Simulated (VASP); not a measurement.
A run of VASP 6.6.1:

File INCAR:

```
SYSTEM = ZnS
  ALGO = Normal
  EDIFF = 1E-7
  EDIFFG = -0.02
  ENCUT = 500
  GGA = PE
  GGA_COMPAT = .FALSE.
  IBRION = 2
  ISIF = 3
  ISMEAR = 0
  IVDW = 12
  LASPH = .TRUE.
  LCHARG = .FALSE.
  LREAL = .FALSE.
  LWAVE = .FALSE.
  NELM = 120
  NELMIN = 4
  NSW = 70
  PREC = Accurate
  SIGMA = 0.02
```

KPOINTS

```
k-points
0
G
  10 10 10
  0 0 0
```

Contents of POSCAR:

```
ZnS
1.0
    0.0000000000      2.6936830000      2.6936830000
    2.6936830000      0.0000000000      2.6936830000
    2.6936830000      2.6936830000      0.0000000000
Zn S
1 1
Direct
    0.0000000000      0.0000000000      0.0000000000
    0.2500000000      0.2500000000      0.2500000000
```

Potentials or basis: VASP PAW PBE potentials, release 64 (Zn, S).

Launch:

```sh
$ cat potpaw_PBE.64/Zn/POTCAR potpaw_PBE.64/S/POTCAR > POTCAR
$ mpirun -np 1 vasp_std > vasp.out
```

Hardware: 1 thread of Intel Xeon 8481C, with other jobs on the host.

Estimate the wall time of this run.

It took 63 s on 1 thread of Intel Xeon 8481C (shared host), peak memory 0.17 GiB. Counts: scf iterations 22, k points 47, ion steps 2.
